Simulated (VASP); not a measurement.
Set up this calculation in VASP 6.6.1, as the native input.

```yaml
Task: relaxation of cell and atoms
Functional: PBE
Potentials_or_basis: VASP PAW PBE potentials, release 64 (La, B)
Cutoff: 500 eV
k_mesh: 4 × 4 × 4
Occupations: gaussian, width 0.2 eV
Spin: no spin polarisation
Dipole_correction: no
Further_INCAR_settings: ALGO = Normal; EDIFF = 1e-07; IBRION = 2; EDIFFG = -0.08; NSW = 36; ISIF = 3
```

The structure of LaB6 lies in POSCAR:

```
LaB6
1.0
    0.0000000000      3.4956813900      3.4956813900
    3.4956813900      0.0000000000      3.4956813900
    3.4956813900      3.4956813900      0.0000000000
La B
1 6
Direct
    0.5000000000      0.5000000000      0.5000000000
    0.5000000000      0.0000000000      0.0000000000
    0.0000000000      0.5000000000      0.5000000000
    0.0000000000      0.5000000000      0.0000000000
    0.5000000000      0.0000000000      0.5000000000
    0.0000000000      0.0000000000      0.5000000000
    0.5000000000      0.5000000000      0.0000000000
```

The cell was generated, and may not be a known phase.

One way to write it, as run:

INCAR

```
SYSTEM = LaB6
  ALGO = Normal
  EDIFF = 1E-7
  EDIFFG = -0.08
  ENCUT = 500
  GGA = PE
  GGA_COMPAT = .FALSE.
  IBRION = 2
  ISIF = 3
  ISMEAR = 0
  LASPH = .TRUE.
  LCHARG = .FALSE.
  LMAXMIX = 6
  LREAL = .FALSE.
  LWAVE = .FALSE.
  NELM = 200
  NELMIN = 4
  NSW = 36
  PREC = Accurate
  SIGMA = 0.2
```

KPOINTS

```
k-points
0
G
  4 4 4
  0 0 0
```

Potentials or basis: VASP PAW PBE potentials, release 64 (La, B).

The run is started by

```console
$ cat potpaw_PBE.64/La/POTCAR potpaw_PBE.64/B/POTCAR > POTCAR
$ mpirun -np 1 vasp_std > vasp.out
```

It gave:

- Relaxed volume: 13.05 Å³/atom
- Relaxed cell: a = 5.055 Å, b = 5.055 Å, c = 5.055 Å, α = 60.00°, β = 60.00°, γ = 60.00°
- Space group after relaxing (to 0.1 Å): Fm-3m (No. 225)
- Energy gained by relaxing: 16.7 meV/atom
- Ionic steps: 2
- Pressure after relaxing: 0.3 GPa
- Band gap on the k mesh: zero (an odd number of electrons rules out a gap without spin polarisation)

Caveat: the k points lie up to 0.38 Å⁻¹ apart in the final cell, too coarse for converged energies and pressures of a metal; spin-orbit coupling is left out, which moves the levels of the heavy elements; an odd number of electrons without spin polarisation forces a metal; a magnetic or distorted state may lie lower.

Wall time 59 s on 1 thread of Intel Xeon 8481C, with other jobs on the host, peak memory 0.21 GiB.
